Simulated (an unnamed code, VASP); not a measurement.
# AlNi in VASP and in the unnamed code

```
CELL_PARAMETERS angstrom
5.78365 0.00000 0.00000
0.00000 5.78365 0.00000
0.00000 0.00000 5.78365
ATOMIC_POSITIONS crystal
Al 0.25000 0.25000 0.25000
Al 0.25000 0.25000 0.75000
Al 0.25000 0.75000 0.25000
Al 0.25000 0.75000 0.75000
Al 0.75000 0.25000 0.25000
Al 0.75000 0.25000 0.75000
Al 0.75000 0.75000 0.25000
Al 0.75000 0.75000 0.75000
Ni 0.00000 0.00000 0.00000
Ni 0.00000 0.00000 0.50000
Ni 0.00000 0.50000 0.00000
Ni 0.00000 0.50000 0.50000
Ni 0.50000 0.00000 0.00000
Ni 0.50000 0.00000 0.50000
Ni 0.50000 0.50000 0.00000
Ni 0.50000 0.50000 0.50000
```

Alike in both runs: task single point; functional PBE; k mesh 6 × 6 × 6; occupations methfessel-paxton of order 1, width 0.1 eV; no spin polarisation.

```csv
,VASP,unnamed code
version,VASP 6.6.1,unnamed code
potentials or method,"VASP PAW PBE potentials, release 64 (Al, Ni)",plane-wave PAW DFT
plane-wave cutoff (eV),520,420
valence electrons in the cell,104,168
```

|  | VASP | unnamed code | unnamed code less VASP |
| --- | --- | --- | --- |
| pressure (GPa) | 0.3 | 0.2 | -0.13 |

VASP's potentials hold 104 valence electrons a cell and the unnamed code's 168, so a difference there can come from the potentials and not from the codes.

Run times:

|  | VASP | unnamed code |
| --- | --- | --- |
| wall time | not given | 1.9 s |
| run on | 1 core | 2 threads |
| processor | Intel Xeon Platinum 8488C (Sapphire Rapids) | AMD EPYC 7R13 (Zen 3) |
| GPUs | none | 1 NVIDIA H100 GPU |
| launch command | `mpirun -np 1 vasp_std > vasp.out` | not recorded |

Each run was timed once on a shared host, so it is rough. A run may also have computed things that aren't shown. The unnamed code was a development build.
